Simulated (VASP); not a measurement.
Wanted: the native input for a VASP 6.6.1 run.

```
Task                   : single point
Functional             : PBE
Potentials or basis    : VASP PAW PBE potentials, release 64 (Cu, V_sv, Se)
Cutoff                 : 520 eV
k mesh                 : 12 × 12 × 12
Occupations            : gaussian, width 0.1 eV
Spin                   : no spin polarisation
Dipole correction      : no
Further INCAR settings : ALGO = Normal; EDIFF = 1e-06; NBANDS = 26
```

The structure of VCuSe2 lies in POSCAR:

```
VCuSe2
1.0
    1.6804889538      0.9702307499      6.8279660772
   -1.6804889538      0.9702307499      6.8279660772
    0.0000000000     -1.9404614997      6.8279660772
Cu V Se
1 1 2
Direct
    0.0000000000      0.0000000000      0.0000000000
    0.5000000000      0.5000000000      0.5000000000
    0.2463294808      0.2463294808      0.2463294808
    0.7536705192      0.7536705192      0.7536705192
```

One way to write it, as run:

INCAR

```
SYSTEM = VCuSe2
ALGO     = Normal         ! electronic algorithm
EDIFF    = 1E-6           ! SCF threshold, eV
ENCUT    = 520            ! plane-wave cutoff, eV
GGA      = PE             ! functional
ISIF     = 2              ! what is computed and relaxed
ISMEAR   = 0              ! smearing method
LASPH    = .TRUE.         ! aspherical terms in the spheres
LCHARG   = .FALSE.        ! write CHGCAR
LREAL    = .FALSE.        ! projectors in reciprocal space
LWAVE    = .FALSE.        ! write WAVECAR
NBANDS   = 26             ! bands
NELM     = 60             ! most SCF steps
PREC     = Accurate       ! precision mode
SIGMA    = 0.1            ! smearing width, eV
```

KPOINTS

```
k-points
0
G
  12 12 12
  0 0 0
```

Potentials or basis: VASP PAW PBE potentials, release 64 (Cu, V_sv, Se).

Command:

```console
$ cat potpaw_PBE.64/Cu/POTCAR potpaw_PBE.64/V_sv/POTCAR potpaw_PBE.64/Se/POTCAR > POTCAR
$ mpirun -np 1 vasp_std > vasp.out
```

Results of the run:

```json
{"Pressure": "0.2 GPa", "Band gap on the k mesh": "zero (bands 18 and 19 overlap by 0.19 eV)"}
```

Caveat: the run has no spin polarisation.

Wall time 43 min on 1 thread of AMD EPYC 7R43 64-Core Processor (Zen 3), with other jobs on the host, peak memory 0.59 GiB.
